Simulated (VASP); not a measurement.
# ScAl3N4 (Cm) in VASP: single point with PBEsol

Aim: the single point of ScAl3N4 with PBEsol.

All numbers are computed with VASP 6.6.1; they aren't measurements. Logs are shortened: lines on timing, memory, paths and dates and some standing lists are left out, and cuts for length are marked.

## Step 1: The cell of the first run

The typed cell holds 8 atoms: a = 3.209 Å, b = 5.604 Å, c = 5.983 Å, α = 117.88°, β = 105.55°, γ = 90.00°.

## Step 2: Single point, PBEsol (atoms moved along the polar distortion)

INCAR reads:

```
PREC = Accurate
ENCUT = 520
EDIFF = 1E-6
ISMEAR = 0
SIGMA = 0.01
LREAL = False
LASPH = True
NELM = 60
ALGO = Normal
ISIF = 2
LWAVE = False
LCHARG = False
GGA = PS
NBANDS = 30
```

KPOINTS reads:

```
Automatic mesh
0
Gamma
  8 6 8
```

POSCAR reads:

```
ScAl3N4
1.0
   -3.2086112703      0.0000000000      0.0000000000
    0.0000000000      5.6037654075     -0.0022277261
    1.6043056351     -2.7998636570     -5.0387091941
Sc Al N
1 3 4
Direct
    0.0295000000      0.3628333300      0.0590000000
    0.5295000000      0.8628333300      0.0590000000
    0.7795000000      0.4461666700      0.5590000000
    0.2795000000      0.9461666700      0.5590000000
    0.7795000000      0.1128333300      0.5590000000
    0.2795000000      0.6128333300      0.5590000000
    0.5295000000      0.1961666700      0.0590000000
    0.0295000000      0.6961666700      0.0590000000
```

Potentials or basis: VASP PAW PBE potentials, release 64 (Sc_sv, Al, N).

Run with:

```sh
> cat potpaw_PBE.64/Sc_sv/POTCAR potpaw_PBE.64/Al/POTCAR potpaw_PBE.64/N/POTCAR > POTCAR
> mpirun -np 1 vasp_std > vasp.out
```

OUTCAR:

```text
PREC = Accurate
   ENCUT = 520
   EDIFF = 1E-6
   ISMEAR = 0
   LREAL = False
   LASPH = True
   NELM = 60
   ISIF = 2
   GGA = PS

 ion  position               nearest neighbor table
   1  0.029  0.363  0.059-   7 1.86   7 1.86   8 1.87   5 2.52   6 2.52   3 3.13   3 3.13   4 3.13
                             4 3.13   3 3.14   4 3.14   2 3.23   2 3.23   2 3.23   2 3.23
   2  0.529  0.863  0.059-   8 1.86   8 1.86   7 1.87   6 2.52   5 2.52   4 3.13   4 3.13   3 3.13
                             3 3.13   4 3.14   3 3.14   1 3.23   1 3.23   1 3.23   1 3.23
   3  0.779  0.446  0.559-   6 1.86   6 1.86   5 1.87   7 2.52   8 2.52   1 3.13   1 3.13   2 3.13
                             2 3.13   1 3.14   2 3.14   4 3.23   4 3.23   4 3.23   4 3.23
   4  0.279  0.946  0.559-   5 1.86   5 1.86   6 1.87   8 2.52   7 2.52   2 3.13   2 3.13   1 3.13
                             1 3.13   2 3.14   1 3.14   3 3.23   3 3.23   3 3.23   3 3.23
   5  0.779  0.113  0.559-   4 1.86   4 1.86   3 1.87   2 2.52   1 2.52
   6  0.279  0.613  0.559-   3 1.86   3 1.86   4 1.87   1 2.52   2 2.52
   7  0.529  0.196  0.059-   1 1.86   1 1.86   2 1.87   4 2.52   3 2.52
   8  0.029  0.696  0.059-   2 1.86   2 1.86   1 1.87   3 2.52   4 2.52

  LATTYP: Found a base centered monoclinic cell.
 ALAT       =    11.5287166399
 B/A-ratio  =     0.2783146963
 C/A-ratio  =     0.4860702215
 COS(beta)  =    -0.4853723845

  Lattice vectors:

 A1 = (   1.6043056351,  -2.7998636570,  -5.0387091941)
 A2 = (  -1.6043056352,  -2.7998636570,  -5.0387091941)
 A3 = (   0.0000000000,   5.6037654075,  -0.0022277261)

Analysis of symmetry for initial positions (statically):
=====================================================================
 Subroutine PRICEL returns:
 Original cell was already a primitive cell.

 Routine SETGRP: Setting up the symmetry group for a
 base centered monoclinic supercell.

 Subroutine GETGRP returns: Found  2 space group operations
 (whereof  2 operations were pure point group operations)
 out of a pool of  4 trial point group operations.

The static configuration has the point symmetry C_1h.

Analysis of symmetry for dynamics (positions and initial velocities):
=====================================================================
 Subroutine PRICEL returns:
 Original cell was already a primitive cell.

 Routine SETGRP: Setting up the symmetry group for a
 base centered monoclinic supercell.

 Subroutine GETGRP returns: Found  2 space group operations
 (whereof  2 operations were pure point group operations)
 out of a pool of  4 trial point group operations.

The dynamic configuration has the point symmetry C_1h.

 Subroutine INISYM returns: Found  2 space group operations
 (whereof  2 operations are pure point group operations),
 and found     1 'primitive' translations

----------------------------------------------------------------------------------------

                                     Primitive cell

  volume of cell :      90.6175

  direct lattice vectors                    reciprocal lattice vectors
    -3.208611270  0.000000000  0.000000000    -0.311661313 -0.000039440 -0.099209848
     0.000000000  5.603765408 -0.002227726     0.000000000  0.178412027 -0.099138357
     1.604305635 -2.799863657 -5.038709194     0.000000000 -0.000078880 -0.198419696

  length of vectors
     3.208611270  5.603765850  5.983445781     0.327070893  0.204106015  0.198419712

  position of ions in fractional coordinates (direct lattice)
     0.029500000  0.362833330  0.059000000
     0.529500000  0.862833330  0.059000000
     0.779500000  0.446166670  0.559000000
     0.279500000  0.946166670  0.559000000
     0.779500000  0.112833330  0.559000000
     0.279500000  0.612833330  0.559000000
     0.529500000  0.196166670  0.059000000
     0.029500000  0.696166670  0.059000000

  ion indices of the primitive-cell ions
   primitive index   ion index
                 1           1
                 2           2
                 3           3
                 4           4
                 5           5
                 6           6
                 7           7
                 8           8

----------------------------------------------------------------------------------------

 KPOINTS: Automatic mesh

Automatic generation of k-mesh.
 Grid dimensions read from file:
 generate k-points for:    8    6    8

 Generating k-lattice:

  Cartesian coordinates                     Fractional coordinates (reciprocal lattice)
    -0.038957664 -0.000004930 -0.012401231     0.125000000  0.000000000  0.000000000
     0.000000000  0.029735338 -0.016523060     0.000000000  0.166666667 -0.000000000
     0.000000000 -0.000009860 -0.024802462     0.000000000  0.000000000  0.125000000

  Length of vectors
     0.040883862  0.034017669  0.024802464

  Shift w.r.t. Gamma in fractional coordinates (k-lattice)
     0.000000000  0.000000000  0.000000000

 Subroutine IBZKPT returns following result:
 ===========================================

 Found    114 irreducible k-points:

 Following reciprocal coordinates:
            Coordinates               Weight
  0.000000  0.000000  0.000000      1.000000
  0.125000  0.000000 -0.000000      4.000000
  0.250000  0.000000 -0.000000      4.000000
  0.375000  0.000000  0.000000      4.000000
  0.500000  0.000000 -0.000000      2.000000
  0.000000  0.166667  0.000000      2.000000
[... 16 lines left out ...]
  0.125000  0.500000  0.000000      4.000000
  0.250000  0.500000  0.000000      4.000000
 [... further k-points ...]
   k-points           NKPTS =    114   k-points in BZ     NKDIM =    114   number of bands    NBANDS=     30
   number of dos      NEDOS =    301   number of ions     NIONS =      8
   total plane-waves  NPLWV =  48384
   dimension x,y,z NGX =    24 NGY =   42 NGZ =   48
   dimension x,y,z NGXF=    48 NGYF=   84 NGZF=   96
   ions per type =               1   3   4
   NGX,Y,Z   is equivalent  to a cutoff of  12.43, 12.46, 13.34 a.u.
   NGXF,Y,Z  is equivalent  to a cutoff of  24.87, 24.92, 26.67 a.u.
 SYSTEM =  unknown system
   PREC   = accura    normal or accurate (medium, high low for compatibility)
   ISTART =      0    job   : 0-new  1-cont  2-samecut
   ICHARG =      2    charge: 1-file 2-atom 10-const
   ISPIN  =      1    spin polarized calculation?
   LNONCOLLINEAR =      F non collinear calculations
   LSORBIT =      F    spin-orbit coupling
   LASPH  =      T    aspherical Exc in radial PAW
   ENCUT  =  520.0 eV  38.22 Ry    6.18 a.u.   5.97 10.42 11.13*2*pi/ulx,y,z
   NELM   =     60;   NELMIN=  2; NELMDL= -5     # of ELM steps
   EDIFF  = 0.1E-05   stopping-criterion for ELM
   LREAL  =      F    real-space projection
   EDIFFG = 0.1E-04   stopping-criterion for IOM
   NSW    =      0    number of steps for IOM
   IBRION =     -1    ionic relax: 0-MD 1-quasi-New 2-CG
   NFREE  =      0    steps in history (QN), initial steepest desc. (CG)
   ISIF   =      2    stress and relaxation
   ISYM   =      2    0-nonsym 1-usesym 2-fastsym
   POTIM  = 0.5000    time-step for ionic-motion
   TEBEG  =    0.0;   TEEND  =   0.0 temperature during run
   PSTRESS=    0.0 pullay stress
   NELECT =      40.0000    total number of electrons
   NUPDOWN=      -1.0000    fix difference up-down
   EMIN   =  10.00;   EMAX   =-10.00  energy-range for DOS
   EFERMI =   0.00;   METHOD = LEGACY
   ISMEAR =     0;   SIGMA  =   0.01  broadening in eV -4-tet -1-fermi 0-gaus
   EFERMI_NEDOS =   21; number of points for ismear=-14 and -15
   IALGO  =     38    algorithm
   IMIX   =      4    mixing-type and parameters
     AMIX     =   0.40;   BMIX     =  1.00
     AMIX_MAG =   1.60;   BMIX_MAG =  1.00
  volume/ion in A,a.u.               =      11.33        76.44
  Fermi-wavevector in a.u.,A,eV,Ry     =   1.246496  2.355535 21.140068  1.553751
  Thomas-Fermi vector in A             =   2.380670
   LORBIT       =      0    0 simple, 1 ext, 2 COOP (PROOUT), +10 PAW based schemes
   GGA     = PS    functional components
   LHFCALC =     F    Hartree Fock is set to
   AEXX    =    0.0000 exact exchange contribution
   IVDW    =     0    specifies the selected vdW correction
   LEPSILON=     F    determine dielectric tensor
   LRPA    =     F    only Hartree local field effects (RPA)
 non-spin polarized calculation
 Gauss-broadening in eV      SIGMA  =   0.01
  energy-cutoff  :      520.00
  volume of cell :       90.62
 maximum number of plane-waves:      2466
   NGX = 11   NGY = 21   NGZ = 23

 number of electron      39.9999997 magnetization

 Free energy of the ion-electron system (eV)
  ---------------------------------------------------
  ext. energy  EPLUGINS =         0.00000000
  ---------------------------------------------------
  free energy    TOTEN  =       -62.85559042 eV

  energy without entropy =      -62.85559042  energy(sigma->0) =      -62.85559042

 E-fermi :   6.2643     XC(G=0): -11.0241

 val. band max:        6.1708791063   @ k =   0.0000   0.0000   0.0000
 cond. band min:       8.2217578951   @ k =   0.0000   0.0000   0.0000
 fundamental gap:      2.0508787888
 Fermi energy:         6.2643496990

 k-point     1 :       0.0000    0.0000    0.0000
  band No.  band energies     occupation
      1     -40.4656      2.00000
      2     -19.6604      2.00000
      3     -19.3895      2.00000
      4     -19.3666      2.00000
      5      -9.4112      2.00000
      6      -7.7038      2.00000
[... 22 lines left out ...]
     29      14.1531      0.00000
     30      15.1194      0.00000

 k-point     2 :       0.1250    0.0000   -0.0000
  band No.  band energies     occupation
      1     -40.4593      2.00000
      2     -19.6586      2.00000
      3     -19.4481      2.00000
      4     -19.3824      2.00000
      5      -9.2595      2.00000
      6      -7.6716      2.00000
[... 22 lines left out ...]
     29      14.1617      0.00000
     30      14.6562      0.00000

 k-point     3 :       0.2500    0.0000   -0.0000
  band No.  band energies     occupation
      1     -40.4441      2.00000
      2     -19.7205      2.00000
      3     -19.5709      2.00000
      4     -19.3654      2.00000
      5      -8.8450      2.00000
      6      -7.5871      2.00000
[... 22 lines left out ...]
     29      13.4429      0.00000
     30      13.8172      0.00000

 k-point     4 :       0.3750    0.0000    0.0000
  band No.  band energies     occupation
      1     -40.4288      2.00000
      2     -19.8931      2.00000
      3     -19.5734      2.00000
      4     -19.3483      2.00000
      5      -8.2854      2.00000
      6      -7.5573      2.00000
[... 22 lines left out ...]
     29      13.5619      0.00000
     30      14.1481      0.00000

 k-point     5 :       0.5000    0.0000   -0.0000
  band No.  band energies     occupation
      1     -40.4224      2.00000
      2     -19.9697      2.00000
      3     -19.5668      2.00000
      4     -19.3411      2.00000
      5      -7.8069      2.00000
      6      -7.7586      2.00000
[... 22 lines left out ...]
     29      13.5238      0.00000
     30      14.3833      0.00000
[... 526 lines left out ...]
     29      13.6724      0.00000
     30      14.1406      0.00000

 k-point    22 :       0.0000    0.5000    0.0000
  band No.  band energies     occupation
      1     -40.4655      2.00000
      2     -19.6660      2.00000
      3     -19.3909      2.00000
      4     -19.3666      2.00000
      5      -8.6486      2.00000
      6      -8.5476      2.00000
[... 22 lines left out ...]
     29      13.5992      0.00000
     30      13.8692      0.00000

 k-point    23 :       0.1250    0.5000    0.0000
  band No.  band energies     occupation
      1     -40.4593      2.00000
      2     -19.6635      2.00000
      3     -19.4481      2.00000
      4     -19.3836      2.00000
      5      -8.5693      2.00000
      6      -8.4158      2.00000
[... 22 lines left out ...]
     29      13.4164      0.00000
     30      13.5243      0.00000

 k-point    24 :       0.2500    0.5000    0.0000
  band No.  band energies     occupation
      1     -40.4440      2.00000
      2     -19.7218      2.00000
      3     -19.5731      2.00000
      4     -19.3660      2.00000
      5      -8.3196      2.00000
      6      -8.1170      2.00000
[... 22 lines left out ...]
     29      13.7697      0.00000
     30      13.9896      0.00000

 [... further k-points ...]
[... 5 lines left out ...]
  --------------------------------------------------------------------------------------
  -------------------------------------------------------------------------------------
  Total       11.4148435     10.5671246     -8.4899565      0.0000000      0.0458858     -0.0000000
  in kB      201.8218916    186.8336676   -150.1079789      0.0000000      0.8112907     -0.0000000
  external PRESSURE =      79.5158601 kB  Pullay stress =       0.0000000 kB

 VOLUME and BASIS-vectors are now :
 -----------------------------------------------------------------------------
  energy-cutoff  :      520.00
  volume of cell :       90.62
      direct lattice vectors                 reciprocal lattice vectors
    -3.208611270  0.000000000  0.000000000    -0.311661313 -0.000039440 -0.099209848
     0.000000000  5.603765408 -0.002227726     0.000000000  0.178412027 -0.099138357
     1.604305635 -2.799863657 -5.038709194     0.000000000 -0.000078880 -0.198419696

 POSITION                                       TOTAL-FORCE (eV/Angst)
 -----------------------------------------------------------------------------------
     -0.00000      1.86804     -0.29809         0.000000     -0.161545      0.000070
     -1.60431      4.66992     -0.29921         0.000000      0.472452     -0.000093
     -1.60431      0.93509     -2.81763        -0.000000     -0.116584     -0.097887
     -0.00000      3.73697     -2.81875         0.000000     -0.117309      0.097849
     -1.60431     -0.93283     -2.81689         0.000000      0.121319      0.014384
     -0.00000      1.86905     -2.81800        -0.000000      0.121676     -0.014383
     -1.60431      0.93408     -0.29772        -0.000000     -4.482756      0.001401
     -0.00000      3.73596     -0.29883         0.000000      4.162746     -0.001342
 -----------------------------------------------------------------------------------
    total drift:                               -0.000049      0.000168      0.000093

  FREE ENERGIE OF THE ION-ELECTRON SYSTEM (eV)
  ---------------------------------------------------
  free  energy   TOTEN  =       -62.8555904176 eV

  energy  without entropy=      -62.8555904176  energy(sigma->0) =      -62.85559042
```

It took 1.9 min on 1 thread of Intel Xeon 6975P-C (Granite Rapids), shared host; peak memory 0.4 GiB.

What came out:

```yaml
Free_energy: -62.8556 eV
Pressure: 8.0 GPa
Largest_force: 4.483 eV/Å
Band_gap_on_the_k_mesh: 2.05 eV
```

Forces in eV/Å, atoms in the order of the input:
```
Sc   0.000 -0.162  0.000
Al   0.000  0.472  0.000
Al   0.000 -0.117 -0.098
Al   0.000 -0.117  0.098
N    0.000  0.121  0.014
N    0.000  0.122 -0.014
N    0.000 -4.483  0.001
N    0.000  4.163 -0.001
```

Stress tensor (GPa, compression positive):
```
 20.18   0.00   0.00
  0.00  18.68   0.08
  0.00   0.08 -15.01
```

Caveat: the cell differs from its parent crystal (atoms moved along the polar distortion); the stress differs along the axes, from -15 to 20 GPa; the PAW data sets were made with another functional, which shifts forces and pressure a little. A k mesh can miss the band edges.
